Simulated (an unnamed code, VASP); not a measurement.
# AlPH: VASP beside the unnamed code

File INCAR:

```
PREC = Accurate
ENCUT = 400
EDIFF = 1E-6
ISMEAR = 0
SIGMA = 0.05
LREAL = False
LASPH = True
NELM = 200
ALGO = Normal
ISIF = 2
LWAVE = False
LCHARG = False
ISPIN = 2
MAGMOM = 0 0 1
LORBIT = 11
LDIPOL = True
IDIPOL = 3
DIPOL = 0.5 0.5 0.239
GGA = PE
IVDW = 12
NBANDS = 16
GGA_COMPAT = False
NELMDL = -8
```

KPOINTS

```
regular mesh
0
Gamma
  9 9 1
```

The input POSCAR:

```
AlPH
1.0
    3.9263056458      0.0000000000      0.0000000000
   -1.9631528229      3.4002804323      0.0000000000
    0.0000000000      0.0000000000     17.0087508995
Al P H
1 1 1
Direct
    0.3333333333      0.6666666667      0.2356875542
    0.6666666667      0.3333333333      0.2351730602
    0.8888888889      0.1111111111      0.2468582746
```

Input for the unnamed code:

```yaml
crystal:
  lattice:
    - [3.9263056458, 0.0, 0.0]
    - [-1.9631528229, 3.4002804323, 0.0]
    - [0.0, 0.0, 17.0087508995]
  atoms:
    - { symbol: Al, position: [0.3333333333, 0.6666666667, 0.2356875542] }
    - { symbol: P, position: [0.6666666667, 0.3333333333, 0.2351730602] }
    - { symbol: H, position: [0.8888888889, 0.1111111111, 0.2468582746], spin: 1.0 }
basis:
  ecutwfc: 420
kpoints:
  mp_grid: { grid: [9, 9, 1] }
hamiltonian:
  xc: pbe
  pseudopotentials: { kind: paw, paw: { folder: soft_1 } }
  dispersion: d3bj
scf:
  occupations: { method: gaussian, width: 0.05 }
output:
  forces: true
  eigenvalues: true
  populations: true
magnetization:
  spin_polarized: true
efield:
  axis: 3
  dipole_correction: true
  ramp_width: 0.04
```

Alike in both runs: task single point; functional PBE; dispersion D3(BJ); k mesh 9 × 9 × 1; occupations gaussian, width 0.05 eV; collinear spin.

```csv
,VASP,unnamed code
version,VASP 6.6.1,unnamed code
potentials or method,"VASP PAW PBE potentials, release 64 (Al, P, H), cutoff 400 eV","scalar-relativistic, plane waves, PAW"
valence electrons in the cell,9,9
```

```tsv
	VASP	unnamed code	unnamed code less VASP
gap on the k mesh at the Fermi level (eV)	none	none	-
rms of the force components (eV/Å)	0.506	0.514	+0.0080
net moment per atom (μB)	0.12	0.12	0.000
size of the moment on the site where the two differ most (μB)	0.04	0.02	-0.024
```

Site moments also hang on the region over which each program counts them. Atom by atom the forces differ by 0.012 eV/Å (rms over components). A gap of «none» marks a metal or a gap that the smearing closes. The unnamed code's warnings: stability check not made.

Time and hardware:

- unnamed code: 43 s of wall time on 1 thread of an Arm Neoverse N1, started by `dft run input.yaml --threads 1 --pin off --max-ram 3072MiB --backend cpu --events-out ev --progress --plain --runs-dir out`.

Each run was timed once on a shared host, so it is rough. A time includes anything else that the run computed. The unnamed code was a development build.
